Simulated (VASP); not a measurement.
A run of VASP 6.6.1:

File INCAR:

```
SYSTEM = GaAs
ALGO = Normal ; EDIFF = 1E-6
ENCUT = 500 ; GGA = PE
GGA_COMPAT = .FALSE. ; ISIF = 2
ISMEAR = 0 ; LASPH = .TRUE.
LCHARG = .FALSE. ; LREAL = .FALSE.
LWAVE = .FALSE. ; NBANDS = 16
NELM = 120 ; PREC = Accurate
SIGMA = 0.02
```

The input KPOINTS:

```
k-points
0
G
  12 12 12
  0 0 0
```

Contents of POSCAR:

```
GaAs
1.0
    0.0000000000      2.8737114797      2.8737114797
    2.8737114797      0.0000000000      2.8737114797
    2.8737114797      2.8737114797      0.0000000000
Ga As
1 1
Direct
    0.0000000000      0.0000000000      0.0000000000
    0.2500000000      0.2500000000      0.2500000000
```

Potentials or basis: VASP PAW PBE potentials, release 64 (Ga_d, As).

Command:

```console
$ cat potpaw_PBE.64/Ga_d/POTCAR potpaw_PBE.64/As/POTCAR > POTCAR
$ mpirun -np 1 vasp_std > vasp.out
```

Hardware: 1 thread of Intel(R) Xeon(R) Processor (Emerald Rapids), on a shared host.

**Question.** How long does it take, and how much memory?

**Answer.** Run time: 41 s on 1 thread of Intel(R) Xeon(R) Processor (Emerald Rapids) (shared host), peak memory 0.2 GiB. Counts: scf iterations 12, k points 72.
